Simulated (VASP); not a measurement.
Here is a VASP 6.6.1 calculation.

File INCAR:

```
PREC = Accurate
ENCUT = 520
EDIFF = 1E-6
ISMEAR = 0
SIGMA = 0.02
LREAL = False
LASPH = True
NELM = 60
ALGO = Normal
ISIF = 2
LWAVE = False
LCHARG = False
GGA = PS
NBANDS = 96
```

Contents of KPOINTS:

```
regular mesh
0
Gamma
  6 6 4
```

The input POSCAR:

```
Ge
1.0
    5.9247117749      0.0000000000      0.0000000000
    0.0000000000      5.9247117749      0.0000000000
    0.0000000000      0.0000000000      6.9711568893
Ge
12
Direct
    0.0886848371      0.0886848371      0.0000000000
    0.4113151629      0.5886848371      0.7500000000
    0.9113151629      0.9113151629      0.5000000000
    0.5886848371      0.4113151629      0.2500000000
    0.1716473526      0.3694250633      0.2567869365
    0.1305749367      0.6716473526      0.0067869365
    0.8283526474      0.6305749367      0.7567869365
    0.8694250633      0.3283526474      0.5067869365
    0.6716473526      0.1305749367     -0.0067869365
    0.6305749367      0.8283526474      0.2432130635
    0.3283526474      0.8694250633      0.4932130635
    0.3694250633      0.1716473526      0.7432130635
```

Potentials or basis: VASP PAW PBE potentials, release 64 (Ge_d).

Launch:

```bash
$ cat potpaw_PBE.64/Ge_d/POTCAR > POTCAR
$ mpirun -np 1 vasp_std > vasp.out
```

(1) Predict the band gap on the k mesh.

(2) Predict the pressure.

(3) What does it give for the largest force?

## Answers

(1) 0.46 eV.

(2) 0.0 GPa.

(3) 0.005 eV/Å.

Caveat: the PAW data sets were made with another functional, which shifts forces and pressure a little.

**Experimental background.**

“Properties of the exotic metastable ST12 germanium allotrope”, 2017, pmc:5216117 reports, for a powder of Ge: band gap 0.74 ± 0.02 eV (optical).

A measured gap of Ge is 0.74 eV (optical; powder; “Properties of the exotic metastable ST12 germanium allotrope”, 2017, pmc:5216117); the calculated 0.46 eV misses it by -0.28 eV. Spin-orbit coupling on Ge is left out. The value is that of PBEsol on a finite k mesh, which can miss the band edges, without temperature or zero-point motion. Semilocal functionals fall short of measured gaps as a rule.

Run time: the PBEsol single point behind this (12 atoms in its input) needed 6.9 min of wall time on one MPI rank of Intel Xeon 6975P-C (Granite Rapids). The host was shared with other jobs, which can slow a run.
